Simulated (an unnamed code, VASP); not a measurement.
**One calculation of InAs, two programs**

```
In As
1.0
     0.02625    3.08858    3.06233
     3.08858    0.02625    3.06233
     3.11483    3.11483    0.00000
In As
1 1
Direct
  0.00142 0.00142 0.99858
  0.24858 0.24858 0.25142
```

Change from the starting cell: strained cell.

Alike in both runs: functional PBE; k mesh 10 × 10 × 10; occupations gaussian, width 0.1 eV; no spin polarisation.

The unnamed code relaxed the structure, and its values are those at the end. VASP's run is a single point on that final structure, the one shown.

|  | VASP | unnamed code |
| --- | --- | --- |
| version | VASP 6.6.1 | unnamed code |
| potentials or method | VASP PAW PBE potentials, release 64 (In_d, As), cutoff 500 eV | scalar-relativistic, plane waves, PAW |
| valence electrons in the cell | 18 | 28 |

|  | VASP | unnamed code | unnamed code less VASP |
| --- | --- | --- | --- |
| gap on the k mesh at the Fermi level (eV) | none | none | - |
| pressure (GPa) | 0.7 | 0.7 | -0.05 |

A gap of «none» marks a metal or a gap that the smearing closes. VASP's potentials hold 18 valence electrons a cell and the unnamed code's 28, so a difference there can come from the potentials and not from the codes. The unnamed code's warnings: stress scf threshold loose.

Run times:

|  | unnamed code | VASP |
| --- | --- | --- |
| wall time | 5.1 s | not given |
| run on | 4 threads | 1 core |
| processor | Intel Xeon 6975P-C (Granite Rapids) | Intel Xeon 8259CL |
| launch command | `dft run input.yaml --threads 4 --pin off --max-ram 8192MiB --backend cpu --events-out ev --progress --plain --runs-dir out` | `mpirun -np 1 vasp_std > vasp.out` |

Each run was timed once on a host shared with other jobs, which can slow it. The unnamed code's time covers its whole relaxation, of 2 steps. The unnamed code was a development build. These times show the scale of the cost.
